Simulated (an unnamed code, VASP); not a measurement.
**AsP in VASP and in the unnamed code**

File INCAR:

```
PREC = Accurate ; ENCUT = 400
EDIFF = 1E-6 ; ISMEAR = 0
SIGMA = 0.02 ; LREAL = False
LASPH = True ; NELM = 120
ALGO = Normal ; ISIF = 2
LWAVE = False ; LCHARG = False
LDIPOL = True ; IDIPOL = 3
DIPOL = 0.5 0.5 0.500 ; GGA = PE
IVDW = 12 ; NBANDS = 12
GGA_COMPAT = False ; NELMDL = -8
```

Contents of KPOINTS:

```
Automatic mesh
0
Gamma
  9 9 1
```

Contents of POSCAR:

```
AsP
1.0
    3.2570000000      0.0000000000      0.0000000000
   -1.6285000000      2.8206447401      0.0000000000
    0.0000000000      0.0000000000     28.0000000000
P As
1 1
Direct
    0.3333333333      0.6666666667      0.5253214286
    0.6666666667      0.3333333333      0.4746785714
```

Input for the unnamed code:

```yaml
crystal:
  lattice:
    - [3.257, 0.0, 0.0]
    - [-1.6285, 2.8206447401, 0.0]
    - [0.0, 0.0, 28.0]
  atoms:
    - { symbol: P, position: [0.3333333333, 0.6666666667, 0.5253214286] }
    - { symbol: As, position: [0.6666666667, 0.3333333333, 0.4746785714] }
  periodic: [true, true, false]
basis:
  ecutwfc: 420
kpoints:
  mp_grid: { grid: [9, 9, 1] }
hamiltonian:
  xc: pbe
  dispersion: d3bj
scf:
  occupations: { method: gaussian, width: 0.02 }
output:
  forces: true
  stress: true
  eigenvalues: true
```

Alike in both runs: task single point; functional PBE; dispersion D3(BJ); k mesh 9 × 9 × 1; occupations gaussian, width 0.02 eV; no spin polarisation.

|  | VASP | unnamed code |
| --- | --- | --- |
| version | VASP 6.6.1 | unnamed code |
| potentials or method | VASP PAW PBE potentials, release 64 (P, As), cutoff 400 eV | scalar-relativistic, plane waves, PAW |
| valence electrons in the cell | 10 | 20 |

VASP gave:

```
gap on the k mesh at the Fermi level (eV) : 0.56
least direct gap on the mesh (eV)         : 2.59
rms of the force components (eV/Å)        : 0.452
```

Estimate the unnamed code's values.

gap on the k mesh at the Fermi level (eV): 0.56; least direct gap on the mesh (eV): 2.58; rms of the force components (eV/Å): 0.471.

Atom by atom the forces differ by 0.018 eV/Å (rms over components). VASP's potentials hold 10 valence electrons a cell and the unnamed code's 20, so a difference there can come from the potentials and not from the codes.

Run times:

|  | VASP | unnamed code |
| --- | --- | --- |
| wall time | not given | 3.2 s |
| run on | 1 core | 1 thread |
| processor | Intel Xeon 8259CL | Intel Xeon Platinum 8559C (Emerald Rapids) |
| launch command | `mpirun -np 1 vasp_std > vasp.out` | `dft run input.yaml --threads 1 --pin off --max-ram 3072MiB --backend cpu --events-out ev --progress --plain --runs-dir out` |

Each time is that of a single run on a host shared with other jobs, which can slow it. A run may also have computed things that aren't shown. The unnamed code was a development build. These times show the scale of the cost.
